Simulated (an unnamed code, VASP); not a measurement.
**Co in VASP and in the unnamed code**

```
CELL_PARAMETERS angstrom
2.42738 0.00000 0.00000
-1.21369 2.10217 0.00000
0.00000 0.00000 3.92305
ATOMIC_POSITIONS crystal
Co 0.33333 0.66667 0.25000
Co 0.66667 0.33333 0.75000
```

Alike in both runs: task single point; functional LDA; k mesh 15 × 15 × 8; occupations gaussian, width 0.03 eV; collinear spin.

|  | VASP | unnamed code |
| --- | --- | --- |
| version | VASP 6.6.1 | unnamed code |
| potentials or method | VASP PAW LDA potentials, release 64 (Co_sv) | plane waves (420 eV) with PAW, scalar-relativistic |
| plane-wave cutoff (eV) | 690 | 420 |
| valence electrons in the cell | 34 | 34 |

The unnamed code gave:

| Quantity | Value |
| --- | --- |
| pressure (GPa) | 0.4 |
| traceless stress, the component that is largest in VASP (GPa) | -0.71 |
| net moment per atom (μB) | 1.54 |
| size of the moment on the site where the two differ most (μB) | 1.58 |

Problem. Estimate VASP's values.

Solution. Pressure (GPa): -1.1; traceless stress, the component that is largest in VASP (GPa): -0.71; net moment per atom (μB): 1.51; size of the moment on the site where the two differ most (μB): 1.54.

The unnamed code warns that its potentials were made for another functional, while VASP's fit it. LDA's correlation is that of Perdew and Zunger in VASP and of Perdew and Wang (1992) in the unnamed code. Site moments also hang on the region over which each program counts them.

Cost of the runs:

- unnamed code: 5.2 s of wall time on 2 threads of an Arm Neoverse V1, started by `dft run input.yaml --threads 2 --pin off --max-ram 5120MiB --backend cpu --events-out ev --progress --plain --runs-dir out`.

Each run was timed once on a shared host, so it is rough. A run may also have computed things that aren't shown. The unnamed code was a development build. These times show the scale of the cost.
